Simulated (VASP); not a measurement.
# LuH2 (Fm-3m) in VASP: further runs

LuH2 is run at these levels: PBEsol; tasks: single point, relaxation of cell and atoms.

Everything below comes from runs of VASP 6.6.1. Logs are shortened: lines on timing, memory, paths and dates and some standing lists are left out, and cuts for length are marked.

## 1. The cell of the first run

It takes space group Fm-3m (No. 225, cubic). Conventional cell: a = 4.959 Å, b = 4.959 Å, c = 4.959 Å, α = 90.00°, β = 90.00°, γ = 90.00°. Within 2.8 Å of Lu (site symmetry m-3m) lie 8 H at 2.15 Å. Within 2.8 Å of H (site symmetry -43m) lie 4 Lu at 2.15 Å and 6 H at 2.48 Å.

## 2. Single point, PBEsol

INCAR reads:

```
ALGO = Normal ; EDIFF = 1E-6
ENCUT = 600 ; GGA = PS
GGA_COMPAT = F ; ISIF = 2
ISMEAR = -1 ; LASPH = T
LCHARG = T ; LELF = T
LREAL = F ; LVHAR = T
LWAVE = F ; NBANDS = 20
NELM = 120 ; PREC = Accurate
SIGMA = 0.1
```

KPOINTS reads:

```
k-points
0
Gamma
  12 12 12
```

POSCAR reads:

```
LuH2
1.0
    0.0000000000      2.4793490927      2.4793490927
    2.4793490927      0.0000000000      2.4793490927
    2.4793490927      2.4793490927      0.0000000000
Lu H
1 2
Direct
    0.0000000000      0.0000000000      0.0000000000
    0.2500000000      0.2500000000      0.2500000000
    0.7500000000      0.7500000000      0.7500000000
```

Potentials or basis: VASP PAW PBE potentials, release 64 (Lu, H).

Started as:

```bash
> cat potpaw_PBE.64/Lu/POTCAR potpaw_PBE.64/H/POTCAR > POTCAR
> mpirun -np 1 vasp_std > vasp.out
```

OUTCAR:

```text
EDIFF = 1E-6
   ENCUT = 600
   GGA = PS
   ISIF = 2
   ISMEAR = -1
   LASPH = T
   LREAL = F
   NELM = 120
   PREC = Accurate

 ion  position               nearest neighbor table
   1  0.000  0.000  0.000-   2 2.15   3 2.15   3 2.15   3 2.15   3 2.15   2 2.15   2 2.15   2 2.15

   2  0.250  0.250  0.250-   1 2.15   1 2.15   1 2.15   1 2.15
   3  0.750  0.750  0.750-   1 2.15   1 2.15   1 2.15   1 2.15

  LATTYP: Found a face centered cubic cell.
 ALAT       =     4.9586981854

  Lattice vectors:

 A1 = (   0.0000000000,   2.4793490927,   2.4793490927)
 A2 = (   2.4793490927,   0.0000000000,   2.4793490927)
 A3 = (   2.4793490927,   2.4793490927,   0.0000000000)

Analysis of symmetry for initial positions (statically):
=====================================================================
 Subroutine PRICEL returns:
 Original cell was already a primitive cell.

 Routine SETGRP: Setting up the symmetry group for a
 face centered cubic supercell.

 Subroutine GETGRP returns: Found 48 space group operations
 (whereof 48 operations were pure point group operations)
 out of a pool of 48 trial point group operations.

The static configuration has the point symmetry O_h .

Analysis of symmetry for dynamics (positions and initial velocities):
=====================================================================
 Subroutine PRICEL returns:
 Original cell was already a primitive cell.

 Routine SETGRP: Setting up the symmetry group for a
 face centered cubic supercell.

 Subroutine GETGRP returns: Found 48 space group operations
 (whereof 48 operations were pure point group operations)
 out of a pool of 48 trial point group operations.

The dynamic configuration has the point symmetry O_h .

 Subroutine INISYM returns: Found 48 space group operations
 (whereof 48 operations are pure point group operations),
 and found     1 'primitive' translations

----------------------------------------------------------------------------------------

                                     Primitive cell

  volume of cell :      30.4820

  direct lattice vectors                    reciprocal lattice vectors
     0.000000000  2.479349093  2.479349093    -0.201665833  0.201665833  0.201665833
     2.479349093  0.000000000  2.479349093     0.201665833 -0.201665833  0.201665833
     2.479349093  2.479349093  0.000000000     0.201665833  0.201665833 -0.201665833

  length of vectors
     3.506329113  3.506329113  3.506329113     0.349295469  0.349295469  0.349295469

  position of ions in fractional coordinates (direct lattice)
     0.000000000  0.000000000  0.000000000
     0.250000000  0.250000000  0.250000000
     0.750000000  0.750000000  0.750000000

  ion indices of the primitive-cell ions
   primitive index   ion index
                 1           1
                 2           2
                 3           3

----------------------------------------------------------------------------------------

 KPOINTS: k-points

Automatic generation of k-mesh.
 Grid dimensions read from file:
 generate k-points for:   12   12   12

 Generating k-lattice:

  Cartesian coordinates                     Fractional coordinates (reciprocal lattice)
    -0.016805486  0.016805486  0.016805486     0.083333333  0.000000000  0.000000000
     0.016805486 -0.016805486  0.016805486     0.000000000  0.083333333  0.000000000
     0.016805486  0.016805486 -0.016805486     0.000000000  0.000000000  0.083333333

  Length of vectors
     0.029107956  0.029107956  0.029107956

  Shift w.r.t. Gamma in fractional coordinates (k-lattice)
     0.000000000  0.000000000  0.000000000

 Subroutine IBZKPT returns following result:
 ===========================================

 Found     72 irreducible k-points:

 Following reciprocal coordinates:
            Coordinates               Weight
  0.000000  0.000000  0.000000      1.000000
  0.083333  0.000000  0.000000      8.000000
  0.166667  0.000000  0.000000      8.000000
  0.250000  0.000000  0.000000      8.000000
  0.333333  0.000000  0.000000      8.000000
  0.416667  0.000000  0.000000      8.000000
[... 16 lines left out ...]
  0.500000  0.166667  0.000000     24.000000
 -0.416667  0.166667  0.000000     24.000000
 [... further k-points ...]
   k-points           NKPTS =     72   k-points in BZ     NKDIM =     72   number of bands    NBANDS=     20
   number of dos      NEDOS =    301   number of ions     NIONS =      3
   total plane-waves  NPLWV =  21952
   dimension x,y,z NGX =    28 NGY =   28 NGZ =   28
   dimension x,y,z NGXF=    56 NGYF=   56 NGZF=   56
   ions per type =               1   2
   NGX,Y,Z   is equivalent  to a cutoff of  13.28, 13.28, 13.28 a.u.
   NGXF,Y,Z  is equivalent  to a cutoff of  26.55, 26.55, 26.55 a.u.
 SYSTEM =  unknown system
   PREC   = accura    normal or accurate (medium, high low for compatibility)
   ISTART =      0    job   : 0-new  1-cont  2-samecut
   ICHARG =      2    charge: 1-file 2-atom 10-const
   ISPIN  =      1    spin polarized calculation?
   LNONCOLLINEAR =      F non collinear calculations
   LSORBIT =      F    spin-orbit coupling
   LASPH  =      T    aspherical Exc in radial PAW
   ENCUT  =  600.0 eV  44.10 Ry    6.64 a.u.   7.00  7.00  7.00*2*pi/ulx,y,z
   NELM   =    120;   NELMIN=  2; NELMDL= -5     # of ELM steps
   EDIFF  = 0.1E-05   stopping-criterion for ELM
   LREAL  =      F    real-space projection
   EDIFFG = 0.1E-04   stopping-criterion for IOM
   NSW    =      0    number of steps for IOM
   IBRION =     -1    ionic relax: 0-MD 1-quasi-New 2-CG
   NFREE  =      0    steps in history (QN), initial steepest desc. (CG)
   ISIF   =      2    stress and relaxation
   ISYM   =      2    0-nonsym 1-usesym 2-fastsym
   POTIM  = 0.5000    time-step for ionic-motion
   TEBEG  =    0.0;   TEEND  =   0.0 temperature during run
   PSTRESS=    0.0 pullay stress
   NELECT =      27.0000    total number of electrons
   NUPDOWN=      -1.0000    fix difference up-down
   EMIN   =  10.00;   EMAX   =-10.00  energy-range for DOS
   EFERMI =   0.00;   METHOD = LEGACY
   ISMEAR =    -1;   SIGMA  =   0.10  broadening in eV -4-tet -1-fermi 0-gaus
   EFERMI_NEDOS =   21; number of points for ismear=-14 and -15
   IALGO  =     38    algorithm
   IMIX   =      4    mixing-type and parameters
     AMIX     =   0.40;   BMIX     =  1.00
     AMIX_MAG =   1.60;   BMIX_MAG =  1.00
  volume/ion in A,a.u.               =      10.16        68.57
  Fermi-wavevector in a.u.,A,eV,Ry     =   1.572226  2.971077 33.632183  2.471896
  Thomas-Fermi vector in A             =   2.673692
   LORBIT       =      0    0 simple, 1 ext, 2 COOP (PROOUT), +10 PAW based schemes
   GGA     = PS    functional components
   LHFCALC =     F    Hartree Fock is set to
   AEXX    =    0.0000 exact exchange contribution
   IVDW    =     0    specifies the selected vdW correction
   LEPSILON=     F    determine dielectric tensor
   LRPA    =     F    only Hartree local field effects (RPA)
 non-spin polarized calculation
  energy-cutoff  :      600.00
  volume of cell :       30.48
 maximum number of plane-waves:      1036
   NGX = 13   NGY = 13   NGZ = 13

 number of electron      26.9999997 magnetization

 Free energy of the ion-electron system (eV)
  ---------------------------------------------------
  ext. energy  EPLUGINS =         0.00000000
  ---------------------------------------------------
  free energy    TOTEN  =       -13.71188627 eV

  energy without entropy =      -13.69517442  energy(sigma->0) =      -13.70353035

 E-fermi :   2.6646     XC(G=0): -11.4109

 val. band max:        2.5730260211   @ k =   0.5000   0.2500   0.0833
 cond. band min:       2.8503347743   @ k =  -0.2500   0.2500   0.0833
 fundamental gap:      0.2773087532
 Fermi energy:         2.6645660259

 k-point     1 :       0.0000    0.0000    0.0000
  band No.  band energies     occupation
      1     -53.3137      2.00000
      2     -23.8113      2.00000
      3     -23.8113      2.00000
      4     -23.8113      2.00000
      5      -6.7674      2.00000
      6      -2.4459      2.00000
[... 12 lines left out ...]
     19      13.0554      0.00000
     20      15.3354      0.00000

 k-point     2 :       0.0833    0.0000    0.0000
  band No.  band energies     occupation
      1     -53.3119      2.00000
      2     -23.8482      2.00000
      3     -23.8157      2.00000
      4     -23.8157      2.00000
      5      -6.5963      2.00000
      6      -2.4488      2.00000
[... 12 lines left out ...]
     19      12.2842      0.00000
     20      15.7430      0.00000

 k-point     3 :       0.1667    0.0000    0.0000
  band No.  band energies     occupation
      1     -53.3070      2.00000
      2     -23.9472      2.00000
      3     -23.8278      2.00000
      4     -23.8278      2.00000
      5      -6.1149      2.00000
      6      -2.4568      2.00000
[... 12 lines left out ...]
     19      11.2947      0.00000
     20      15.9918      0.00000

 k-point     4 :       0.2500    0.0000    0.0000
  band No.  band energies     occupation
      1     -53.3002      2.00000
      2     -24.0789      2.00000
      3     -23.8442      2.00000
      4     -23.8442      2.00000
      5      -5.4243      2.00000
      6      -2.4657      2.00000
[... 12 lines left out ...]
     19      11.1115      0.00000
     20      13.8705      0.00000

 k-point     5 :       0.3333    0.0000    0.0000
  band No.  band energies     occupation
      1     -53.2935      2.00000
      2     -24.2065      2.00000
      3     -23.8605      2.00000
      4     -23.8605      2.00000
      5      -4.7100      2.00000
      6      -2.4630      2.00000
[... 12 lines left out ...]
     19      11.6511      0.00000
     20      12.3345      0.00000
[... 353 lines left out ...]
      6      -2.4884      2.00000
[... 12 lines left out ...]
     19      11.8943      0.00000
     20      12.4397      0.00000

 k-point    22 :       0.4167    0.1667    0.0000
  band No.  band energies     occupation
      1     -53.2879      2.00000
      2     -24.2264      2.00000
      3     -23.9292      2.00000
      4     -23.9034      2.00000
      5      -3.9612      2.00000
      6      -2.4783      2.00000
[... 12 lines left out ...]
     19      10.3880      0.00000
     20      12.8383      0.00000

 k-point    23 :       0.5000    0.1667    0.0000
  band No.  band energies     occupation
      1     -53.2844      2.00000
      2     -24.2784      2.00000
      3     -23.9573      2.00000
      4     -23.9038      2.00000
      5      -3.5966      2.00000
      6      -2.4416      2.00000
[... 12 lines left out ...]
     19      10.1095      0.00000
     20      13.2814      0.00000

 k-point    24 :      -0.4167    0.1667    0.0000
  band No.  band energies     occupation
      1     -53.2840      2.00000
      2     -24.2817      2.00000
      3     -23.9742      2.00000
      4     -23.8942      2.00000
      5      -3.5612      2.00000
      6      -2.4319      2.00000
[... 12 lines left out ...]
     19      10.2346      0.00000
     20      12.8859      0.00000

 [... further k-points ...]

------------------------ aborting loop because EDIFF is reached ----------------------------------------

  FORCE on cell =-STRESS in cart. coord.  units (eV):
  Direction    XX          YY          ZZ          XY          YZ          ZX
  --------------------------------------------------------------------------------------
  -------------------------------------------------------------------------------------
  Total        0.0908091      0.0908091      0.0908091     -0.0000000      0.0000000      0.0000000
  in kB        4.7730608      4.7730608      4.7730608     -0.0000000      0.0000000      0.0000000
  external PRESSURE =       4.7730608 kB  Pullay stress =       0.0000000 kB

 VOLUME and BASIS-vectors are now :
 -----------------------------------------------------------------------------
  energy-cutoff  :      600.00
  volume of cell :       30.48
      direct lattice vectors                 reciprocal lattice vectors
     0.000000000  2.479349093  2.479349093    -0.201665833  0.201665833  0.201665833
     2.479349093  0.000000000  2.479349093     0.201665833 -0.201665833  0.201665833
     2.479349093  2.479349093  0.000000000     0.201665833  0.201665833 -0.201665833

 POSITION                                       TOTAL-FORCE (eV/Angst)
 -----------------------------------------------------------------------------------
      0.00000      0.00000      0.00000         0.000000      0.000000      0.000000
      1.23967      1.23967      1.23967         0.000000      0.000000      0.000000
      3.71902      3.71902      3.71902        -0.000000     -0.000000     -0.000000
 -----------------------------------------------------------------------------------
    total drift:                               -0.000000     -0.000000     -0.000000

  FREE ENERGIE OF THE ION-ELECTRON SYSTEM (eV)
  ---------------------------------------------------
  free  energy   TOTEN  =       -13.7118862742 eV

  energy  without entropy=      -13.6951744173  energy(sigma->0) =      -13.70353035
```

It took 82 s on 1 thread of Intel Xeon 8481C, shared host; peak memory 0.21 GiB.

Results:

- Free energy: -13.7119 eV
- Pressure: 0.5 GPa
- Band gap on the k mesh: zero (an odd number of electrons rules out a gap without spin polarisation)

Levels at points of the mesh, in eV from the Fermi level:
| k point | band 10 | band 11 | band 12 | band 13 | band 14 | band 15 | band 16 | band 17 |
| --- | --- | --- | --- | --- | --- | --- | --- | --- |
| (0.00, 0.00, 0.00) | -4.68 | -4.68 | -4.68 | -0.30 | 1.43 | 1.43 | 1.43 | 4.41 |
| (0.50, 0.00, 0.00) | -4.70 | -4.70 | -4.68 | -3.74 | 1.50 | 1.50 | 5.08 | 6.02 |
| (0.50, 0.50, 0.00) | -4.72 | -4.71 | -4.71 | -3.79 | -2.41 | 6.24 | 6.33 | 6.33 |

Caveat: the PAW data sets were made with another functional, which shifts forces and pressure a little; spin-orbit coupling is left out, which moves the levels of the heavy elements; an odd number of electrons without spin polarisation forces a metal; a magnetic or distorted state may lie lower.

(Part 1 of 2 ends here.)

The gap in the log of VASP goes by the Fermi energy; the results here count the filled bands.